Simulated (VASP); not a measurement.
## InAsH2: single point with PBE+D3(BJ)

InAsH2, a slab with vacuum:

```
CELL_PARAMETERS angstrom
4.33535 0.00000 0.00000
-2.16768 3.75453 0.00000
0.00000 0.00000 18.66953
ATOMIC_POSITIONS crystal
In 0.33333 0.66667 0.25012
As 0.66667 0.33333 0.21425
H 0.92503 0.00000 0.34278
H 0.07497 0.00000 0.34278
```

```json
{
 "Program": "VASP 6.6.1",
 "Task": "single point",
 "Functional": "PBE",
 "Dispersion": "D3(BJ)",
 "Potentials or basis": "VASP PAW PBE potentials, release 64 (In_d, As, H)",
 "Cutoff": "400 eV",
 "k mesh": "6 × 6 × 1",
 "Occupations": "gaussian, width 0.05 eV",
 "Spin": "no spin polarisation"
}
```

```yaml
Largest_force: 4.931 eV/Å
Band_gap_on_the_k_mesh: 0.87 eV
Dispersion_energy_per_atom: -0.093 eV
```

Forces on the atoms (eV/Å):
```
In   0.000 -0.031 -0.265
As   0.000 -0.032 -0.119
H   -4.927  0.031  0.192
H    4.927  0.031  0.192
```

Levels at points of the mesh, in eV from the valence-band top:
| k point | band 8 | band 9 | band 10 | band 11 | band 12 | band 13 |
| --- | --- | --- | --- | --- | --- | --- |
| (0.00, 0.00, 0.00) | -1.59 | 0.00 | 0.00 | 0.87 | 3.78 | 4.64 |
| (0.50, 0.00, 0.00) | -4.83 | -1.27 | -0.59 | 1.57 | 3.11 | 5.27 |
| (0.00, 0.50, 0.00) | -4.80 | -1.29 | -0.52 | 1.62 | 3.16 | 5.60 |

It took 63 s on 1 thread of Intel(R) Xeon(R) Processor (Emerald Rapids), on a shared host, peak memory 0.34 GiB.

Caveat: spin-orbit coupling is left out, which moves the levels of the heavy elements.
